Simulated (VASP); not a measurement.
Set up this calculation in VASP 6.6.1, as the native input.

| Item | Value |
| --- | --- |
| Task | single point |
| Functional | PBEsol |
| Potentials or basis | VASP PAW PBE potentials, release 64 (Tl_d) |
| Cutoff | 520 eV |
| k mesh | 18 × 18 × 18 |
| Occupations | gaussian, width 0.15 eV |
| Spin | no spin polarisation |
| Dipole correction | no |
| Further INCAR settings | ALGO = Fast; EDIFF = 1e-06; NBANDS = 12 |

The structure of Tl lies in POSCAR:

```
Tl
1.0
   -2.1108375000      2.1108375000      1.9410000000
    2.1108375000     -2.1108375000      1.9410000000
    2.1108375000      2.1108375000     -1.9410000000
Tl
1
Direct
    0.0000000000      0.0000000000      0.0000000000
```

This cell differs from its parent crystal: strain +0.0875 x Voigt [1, 1, 0, 0, 0, 0].

The input as run:

INCAR

```
SYSTEM = Tl
  PREC = Accurate
  ENCUT = 520
  EDIFF = 1E-6
  ISMEAR = 0
  SIGMA = 0.15
  LREAL = .FALSE.
  LASPH = .TRUE.
  NELM = 80
  ALGO = Fast
  ISIF = 2
  LWAVE = .FALSE.
  LCHARG = .FALSE.
  GGA = PS
  NBANDS = 12
```

KPOINTS

```
regular mesh
0
G
  18 18 18
  0 0 0
```

Potentials or basis: VASP PAW PBE potentials, release 64 (Tl_d).

The run is started by

```sh
$ cat potpaw_PBE.64/Tl_d/POTCAR > POTCAR
$ mpirun -np 1 vasp_std > vasp.out
```

Results of the run:

```yaml
Pressure: -4.2 GPa
Band_gap_on_the_k_mesh: zero (an odd number of electrons rules out a gap without spin polarisation)
```

Caveat: the cell differs from its parent crystal (strain +0.0875 x Voigt [1, 1, 0, 0, 0, 0]); the cell stands under tension; the PAW data sets were made with another functional, which shifts forces and pressure a little; spin-orbit coupling is left out, which moves the levels of the heavy elements.

Wall time 4.7 min on 1 thread of Intel Xeon 8259CL, with other jobs on the host, peak memory 0.31 GiB.
